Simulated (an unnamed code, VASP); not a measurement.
One calculation of HgBr, two programs

INCAR

```
SYSTEM = HgBr
ALGO     = Normal         ! electronic algorithm
EDIFF    = 1E-7           ! SCF threshold, eV
ENCUT    = 520            ! plane-wave cutoff, eV
GGA      = PE             ! functional
GGA_COMPAT= .FALSE.      
ISIF     = 2              ! what is computed and relaxed
ISMEAR   = 0              ! smearing method
LASPH    = .TRUE.         ! aspherical terms in the spheres
LCHARG   = .TRUE.         ! write CHGCAR
LORBIT   = 11             ! projections on sites
LORBMOM  = .TRUE.       
LREAL    = .FALSE.        ! projectors in reciprocal space
LSORBIT  = .TRUE.         ! spin-orbit coupling
LVHAR    = .TRUE.       
LWAVE    = .FALSE.        ! write WAVECAR
MAGMOM   = 0 0 0 0 0 0 0 0 0 0 0 0 ! initial moments
NBANDS   = 52             ! bands
NELM     = 150            ! most SCF steps
PREC     = Accurate       ! precision mode
SIGMA    = 0.01           ! smearing width, eV
```

File KPOINTS:

```
k-points
0
G
  1 1 1
  0 0 0
```

Contents of POSCAR:

```
HgBr
1.0
   13.8900000000      0.0000000000      0.0000000000
    0.0000000000      9.0000000000      0.0000000000
    0.0000000000      0.0000000000     13.4700000000
Hg Br
2 2
Direct
    0.4998862500      0.5000000000      0.6651618400
    0.4998862500      0.5000000000      0.3340757200
    0.6757991400      0.5000000000      0.6660504800
    0.3239740800      0.5000000000      0.6660504800
```

Input for the unnamed code:

```yaml
crystal:
  lattice:
    - [13.89, 0.0, 0.0]
    - [0.0, 9.0, 0.0]
    - [0.0, 0.0, 13.47]
  atoms:
    - { symbol: Hg, position: [0.49988625, 0.5, 0.66516184] }
    - { symbol: Hg, position: [0.49988625, 0.5, 0.33407572] }
    - { symbol: Br, position: [0.67579914, 0.5, 0.66605048] }
    - { symbol: Br, position: [0.32397408, 0.5, 0.66605048] }
basis:
  ecutwfc: 420
  ecutrho_ratio: 4
kpoints:
  mp_grid: { grid: [1, 1, 1] }
hamiltonian:
  xc: pbe
scf:
  occupations: { method: gaussian, width: 0.01 }
output:
  forces: true
  eigenvalues: true
  populations: true
  write_density: true
  write_potential: true
  elf: true
  volumetric_format: npy
magnetization:
  noncollinear: true
  spin_orbit: true
```

Alike in both runs: task single point; functional PBE; k mesh 1 × 1 × 1; occupations gaussian, width 0.01 eV; non-collinear spin, spin-orbit coupling.

```csv
,VASP,unnamed code
version,VASP 6.6.1,unnamed code
potentials or method,"VASP PAW PBE potentials, release 64 (Hg, Br), cutoff 520 eV","plane waves, PAW"
valence electrons in the cell,38,54
```

VASP gave:

| Property | Result |
| --- | --- |
| rms of the force components (eV/Å) | 0.129 |

What did the unnamed code give for the same quantities?

rms of the force components (eV/Å): 0.179.

Atom by atom the forces differ by 0.050 eV/Å (rms over components). VASP's potentials hold 38 valence electrons a cell and the unnamed code's 54, so a difference there can come from the potentials and not from the codes. The unnamed code's warnings: structure snapped to symmetry, xc potential rough in thin density.

Run times:

|  | unnamed code | VASP |
| --- | --- | --- |
| wall time | 20 s | not given |
| run on | 2 threads | 1 core |
| processor | Arm Neoverse V1 | Intel Xeon 8259CL |
| launch command | `dft run input.yaml --threads 2 --pin off --max-ram 5120MiB --backend cpu --events-out ev --progress --plain --runs-dir out` | `mpirun -np 1 vasp_ncl > vasp.out` |

Each time is that of a single run on a host shared with other jobs, which can slow it. A time includes anything else that the run computed. The unnamed code was a development build. These times show the scale of the cost.
